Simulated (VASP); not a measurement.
SnGe: single point with PBE+D3(BJ)

System: SnGe, a slab with vacuum.

```
Ge Sn
1.0
     4.20700    0.00000    0.00000
    -2.10350    3.64337    0.00000
     0.00000    0.00000   28.00000
Ge Sn
1 1
Direct
  0.33333 0.66667 0.50000
  0.66667 0.33333 0.50000
```

* Program: VASP 6.6.1
* Task: single point
* Functional: PBE
* Dispersion: D3(BJ)
* Potentials or basis: VASP PAW PBE potentials, release 64 (Ge_d, Sn_d)
* Cutoff: 410 eV
* k mesh: 9 × 9 × 1
* Occupations: gaussian, width 0.01 eV
* Spin: no spin polarisation

```json
{
  "Band gap on the k mesh": "zero (bands 14 and 15 overlap by 0.50 eV)",
  "Dispersion energy per atom": "-0.167 eV"
}
```

Levels at points of the mesh, in eV from the Fermi level:
| k point | band 12 | band 13 | band 14 | band 15 | band 16 | band 17 |
| --- | --- | --- | --- | --- | --- | --- |
| (0.00, 0.00, 0.00) | -2.83 | -1.22 | -1.22 | -0.50 | 3.08 | 3.36 |

Run time: 120 s on 1 thread of Intel Xeon 8481C, with other jobs on the host, peak memory 0.42 GiB.

Caveat: spin-orbit coupling is left out, which moves the levels of the heavy elements.
